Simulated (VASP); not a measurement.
Wanted: the native input for a VASP 6.6.1 run.

```yaml
Task: single point
Functional: PBEsol
Dispersion: D3(BJ)
Potentials_or_basis: VASP PAW PBE potentials, release 64 (Hf_pv)
Cutoff: 500 eV
k_mesh: 15 × 15 × 8
Occupations: gaussian, width 0.1 eV
Spin: no spin polarisation
Dipole_correction: no
Further_INCAR_settings: ALGO = Normal; EDIFF = 1e-06; NBANDS = 17
```

The structure of Hf lies in POSCAR:

```
Hf
1.0
    3.1222607574      0.0000000000      0.0000000000
   -1.5611303787      2.7039571331      0.0000000000
    0.0000000000      0.0000000000      4.9413851889
Hf
2
Direct
    0.3333333333      0.6666666667      0.2500000000
    0.6666666667      0.3333333333      0.7500000000
```

One way to write it, as run:

INCAR

```
SYSTEM = Hf
PREC = Accurate ; ENCUT = 500
EDIFF = 1E-6 ; ISMEAR = 0
SIGMA = 0.1 ; LREAL = .False.
LASPH = .True. ; NELM = 120
ALGO = Normal ; ISIF = 2
LWAVE = .False. ; LCHARG = .True.
GGA = PS ; IVDW = 12
LELF = .True. ; LVHAR = .True.
NBANDS = 17 ; GGA_COMPAT = .False.
```

KPOINTS

```
Automatic mesh
0
Gamma
  15 15 8
  0 0 0
```

Potentials or basis: VASP PAW PBE potentials, release 64 (Hf_pv).

Launch:

```bash
$ cat potpaw_PBE.64/Hf_pv/POTCAR > POTCAR
$ mpirun -np 1 vasp_std > vasp.out
```

Results of the run:

```yaml
Pressure: -0.4 GPa
Band_gap_on_the_k_mesh: zero (bands 10 and 11 overlap by 1.61 eV)
Dispersion_energy_per_atom: -0.550 eV
```

Caveat: the PAW data sets were made with another functional, which shifts forces and pressure a little; spin-orbit coupling is left out, which moves the levels of the heavy elements.

Wall time 30 s on 1 thread of Intel(R) Xeon(R) Platinum 8375C CPU @ 2.90GHz (Ice Lake) (shared host), peak memory 0.21 GiB.
